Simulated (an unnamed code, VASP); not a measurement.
## One calculation of Rh, two programs

The input INCAR:

```
PREC     = Accurate       # precision mode
ENCUT    = 500            # plane-wave cutoff, eV
EDIFF    = 1E-6           # SCF threshold, eV
ISMEAR   = -1             # smearing method
SIGMA    = 0.08           # smearing width, eV
LREAL    = False          # projectors in reciprocal space
LASPH    = True           # aspherical terms in the spheres
NELM     = 120            # most SCF steps
ALGO     = Normal         # electronic algorithm
ISIF     = 2              # what is computed and relaxed
LWAVE    = False          # write WAVECAR
LCHARG   = False          # write CHGCAR
GGA      = PS             # functional
NBANDS   = 22             # bands
GGA_COMPAT= False
```

Contents of KPOINTS:

```
regular mesh
0
Gamma
  14 10 14
```

POSCAR

```
Rh
1.0
   -1.8904315232      1.8904315232      0.0000000000
    0.0000000000      0.0000000000      3.7808630465
    1.8904315232      1.8904315232      0.0000000000
Rh
2
Direct
    0.0000000000      0.0000000000      0.0000000000
    0.5000000000      0.5000000000      0.5000000000
```

Input for the unnamed code:

```yaml
crystal:
  lattice:
    - [-1.8904315232, 1.8904315232, 0.0]
    - [0.0, 0.0, 3.7808630465]
    - [1.8904315232, 1.8904315232, 0.0]
  atoms:
    - { symbol: Rh, position: [0.0, 0.0, 0.0] }
    - { symbol: Rh, position: [0.5, 0.5, 0.5] }
kpoints:
  mp_grid: { grid: [14, 10, 14] }
scf:
  occupations: { method: fermi_dirac, width: 0.08 }
  eigensolver: { kind: davidson }
  mixing: { algorithm: msr1, beta: 0.3, ndim: 4 }
hamiltonian:
  xc: pbesol
  pseudopotentials: { kind: paw }
output:
  forces: true
  stress: true
  eigenvalues: true
accuracy: high
```

Alike in both runs: task single point; functional PBEsol; k mesh 14 × 10 × 14; occupations fermi-dirac, width 0.08 eV; no spin polarisation.

```csv
,VASP,unnamed code
version,VASP 6.6.1,unnamed code
potentials or method,"VASP PAW PBE potentials, release 64 (Rh_pv)","PAW with the unnamed code's default frozen-core files, scalar-relativistic"
plane-wave cutoff (eV),500,420
valence electrons in the cell,30,34
```

|  | VASP | unnamed code | unnamed code less VASP |
| --- | --- | --- | --- |
| gap on the k mesh at the Fermi level (eV) | none | none | - |
| pressure (GPa) | 0.0 | 0.0 | +0.03 |

VASP's potentials were made for PBE, not for PBEsol. A gap of «none» marks a metal or a gap that the smearing closes. VASP's potentials hold 30 valence electrons a cell and the unnamed code's 34, so a difference there can come from the potentials and not from the codes.

How long it took:

- unnamed code: 2.4 s of wall time on 3 threads of an Intel Xeon Platinum 8488C (Sapphire Rapids), started by `dft run input.yaml --threads 3 --pin off --max-ram 8192MiB --backend cpu --events-out ev --progress --plain --runs-dir out`.

Each run was timed once on a host shared with other jobs, which can slow it. A run may also have computed things that aren't shown. The unnamed code was a development build. These times show the scale of the cost.
